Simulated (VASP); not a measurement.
Here is a VASP 6.6.1 calculation.

INCAR

```
SYSTEM = SiC
PREC = Accurate
ENCUT = 600
EDIFF = 1E-6
ISMEAR = 0
SIGMA = 0.05
LREAL = .False.
LASPH = .True.
NELM = 120
ALGO = Normal
ISIF = 2
LWAVE = .False.
LCHARG = .False.
GGA = PE
NBANDS = 26
GGA_COMPAT = .False.
```

File KPOINTS:

```
regular mesh
0
Gamma
  12 12 4
  0 0 0
```

POSCAR

```
SiC
1.0
    2.7846587266      0.0000000000      0.0000000000
   -1.3923293633      2.6795391090      0.0000000000
    0.0000000000      0.0000000000      9.6561385333
Si C
4 4
Direct
    0.6666666667      0.3333333333      0.9378436843
    0.3333333333      0.6666666667      0.4378436843
    0.0000000000      0.0000000000      0.6878989045
    0.0000000000      0.0000000000      0.1878989045
    0.6666666667      0.3333333333      0.7498087506
    0.3333333333      0.6666666667      0.2498087506
    0.0000000000      0.0000000000      0.5004476606
    0.0000000000      0.0000000000      0.0004476606
```

Potentials or basis: VASP PAW PBE potentials, release 64 (Si, C).

Command:

```console
$ cat potpaw_PBE.64/Si/POTCAR potpaw_PBE.64/C/POTCAR > POTCAR
$ mpirun -np 1 vasp_std > vasp.out
```

**Question.** Estimate the largest force.

**Answer.** 1.641 eV/Å.

**Question.** Estimate the pressure.

**Answer.** 45.5 GPa.

**Question.** Predict the band gap on the k mesh.

**Answer.** 1.47 eV (least direct gap 2.49 eV).

Stress tensor (GPa, compression positive):
```
81.21  0.00  0.00
 0.00 14.92  0.00
 0.00  0.00 40.34
```

Caveat: the cell differs from its parent crystal (normal strain along x -0.1000, normal strain along z -0.0467); the stress differs along the axes, from 15 to 81 GPa; forces of over 1 eV/Å act on the atoms, so gaps and moduli don't describe the material at rest. A k mesh can miss the band edges.

Timing: the PBE single point behind this (8 atoms in its input) took 6.5 min of wall time on one MPI rank of virtual AMD Turin. The host was shared, so the time is rough.
